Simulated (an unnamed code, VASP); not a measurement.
# CaF2, level by level in two programs

```
CELL_PARAMETERS angstrom
0.00000 2.73100 2.73100
2.73100 0.00000 2.73100
2.73100 2.73100 0.00000
ATOMIC_POSITIONS crystal
Ca 0.00000 0.00000 0.00000
F 0.75000 0.75000 0.75000
F 0.25000 0.25000 0.25000
```

Single points on this cell with VASP 6.6.1 and the unnamed code. Each row is one pair of runs. Alike in all rows: spin: off; k mesh: 8 × 8 × 8; smearing: fermi-dirac, width 0.05 eV; VASP's potentials, cutoff: VASP PAW PBE potentials, release 64 (Ca_sv, F), 600 eV; the unnamed code's potentials, cutoff: unnamed-code PAW, 420 eV.

```csv
level,"gap on the k mesh at the Fermi level (eV), VASP","gap on the k mesh at the Fermi level (eV), the unnamed code","least direct gap on the mesh (eV), VASP","least direct gap on the mesh (eV), the unnamed code","pressure (GPa), VASP","pressure (GPa), the unnamed code"
PBE+D4,7.28,7.30,7.54,7.56,1.2,0.9
BLYP,7.40,7.40,7.65,7.66,4.3,4.0
SVWN5,6.91,6.93,7.17,7.19,-6.3,-6.5
```

Gap on the k mesh at the fermi level (eV): the two programs differ by at most 0.02; least direct gap on the mesh (eV): the two programs differ by at most 0.019; pressure (GPa): the two programs differ by at most 0.25.

The unnamed code was a development build.
